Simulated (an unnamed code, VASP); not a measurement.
# Si4Ru: VASP beside the unnamed code

INCAR

```
ALGO = Normal
EDIFF = 1E-7
EDIFFG = -0.04
ENCUT = 600
GGA = PE
IBRION = 2
ISIF = 3
ISMEAR = 0
LASPH = True
LCHARG = False
LREAL = False
LWAVE = False
NELM = 60
NSW = 90
PREC = Accurate
SIGMA = 0.1
```

Contents of KPOINTS:

```
k-points
0
Gamma
  4 4 4
```

The input POSCAR:

```
Si4Ru
1.0
    4.1411919100      0.0000000000      0.0000000000
    0.0000000000      4.1411919100      0.0000000000
    0.0000000000      0.0000000000      5.1732055800
Si Ru
4 1
Direct
    0.5000000000      0.5000000000      0.8485699500
    0.5000000000      0.5000000000      0.1514300500
    0.0000000000      0.0000000000      0.3351664500
    0.0000000000      0.0000000000      0.6648335500
    0.5000000000      0.5000000000      0.5000000000
```

Input for the unnamed code:

```yaml
crystal:
  lattice:
    - [4.14119191, 0.0, 0.0]
    - [0.0, 4.14119191, 0.0]
    - [0.0, 0.0, 5.17320558]
  atoms:
    - { symbol: Si, position: [0.5, 0.5, 0.84856995] }
    - { symbol: Si, position: [0.5, 0.5, 0.15143005] }
    - { symbol: Si, position: [0.0, 0.0, 0.33516645] }
    - { symbol: Si, position: [0.0, 0.0, 0.66483355] }
    - { symbol: Ru, position: [0.5, 0.5, 0.5] }
basis:
  ecutwfc: 420
kpoints:
  mp_grid: { grid: [4, 4, 4] }
hamiltonian:
  xc: pbe
scf:
  occupations: { method: gaussian, width: 0.1 }
  lower_state_search: "off"
output:
  forces: true
  stress: true
  eigenvalues: true
relax:
  adjacent_minimum: "off"
  f_tol: 0.04
  max_steps: 70
  cell: { stress_tol: 0.4 }
```

Alike in both runs: task relaxation of cell and atoms; functional PBE; k mesh 4 × 4 × 4; occupations gaussian, width 0.1 eV; no spin polarisation.

```csv
,VASP,unnamed code
version,VASP 6.6.1,unnamed code
potentials or method,"VASP PAW PBE potentials, release 64 (Si, Ru_pv)","scalar-relativistic, plane waves, PAW"
plane-wave cutoff (eV),600,420
valence electrons in the cell,30,32
```

The unnamed code gave:

| Property | Result |
| --- | --- |
| gap on the k mesh at the Fermi level, each at its own relaxed structure (eV) | none |
| relaxed volume (Å³/atom) | 14.75 |
| relaxed length of the cell vector where the two differ most in proportion (Å) | 8.201 |

Which values does VASP return?

gap on the k mesh at the Fermi level, each at its own relaxed structure (eV): none; relaxed volume (Å³/atom): 16.40; relaxed length of the cell vector where the two differ most in proportion (Å): 9.565.

A gap of «none» marks a metal or a gap that the smearing closes. One of these differences is far larger than is usual between the two programs; its cause wasn't traced. VASP's potentials hold 30 valence electrons a cell and the unnamed code's 32, so a difference there can come from the potentials and not from the codes.

The k mesh is coarse, so the values compare programs but aren't converged.

Time and hardware:

|  | VASP | unnamed code |
| --- | --- | --- |
| wall time | not given | 67 s |
| run on | 1 core | 1 thread |
| processor | AMD EPYC 9R45 (Zen 5) | Intel Xeon Platinum 8259CL (Skylake/Cascade Lake) |
| launch command | `mpirun -np 1 vasp_std > vasp.out` | `dft run input.yaml --threads 1 --pin off --max-ram 2560MiB --backend cpu --events-out ev --progress --plain --runs-dir out` |

Each time is that of a single run on a shared host, so it is rough. The unnamed code's time covers its whole relaxation, of 21 steps. The unnamed code was a development build.
